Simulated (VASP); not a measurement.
Here is a VASP 6.6.1 calculation.

File INCAR:

```
PREC = Accurate
ENCUT = 500
EDIFF = 1E-8
ISMEAR = 0
SIGMA = 0.01
LREAL = F
LASPH = T
NELM = 120
ALGO = Normal
ISIF = 2
LWAVE = F
LCHARG = F
GGA = CA
IBRION = 8
NSW = 1
GGA_COMPAT = F
```

Contents of KPOINTS:

```
regular mesh
0
Gamma
  12 12 12
```

The input POSCAR:

```
BP
1.0
    0.0000000000      2.2452369710      2.2452369710
    2.2452369710      0.0000000000      2.2452369710
    2.2452369710      2.2452369710      0.0000000000
B P
1 1
Direct
    0.0000000000      0.0000000000      0.0000000000
    0.2500000000      0.2500000000      0.2500000000
```

Potentials or basis: VASP PAW LDA potentials, release 64 (B, P).

The run is started by

```console
$ cat potpaw_LDA.64/B/POTCAR potpaw_LDA.64/P/POTCAR > POTCAR
$ mpirun -np 1 vasp_std > vasp.out
```

**Question.** Predict the highest phonon frequency at Γ, LO-TO splitting left out.

**Answer.** 819 cm⁻¹.

Phonon frequencies in cm⁻¹ (negative: imaginary):
```tsv
q point	frequencies
(0.000, 0.000, 0.000)	0 0 0 819 819 819
```

Run time: the LDA phonon run behind this took 86 s (wall time) on one MPI rank of Intel Xeon 8481C. The host was shared with other jobs, which can slow a run.
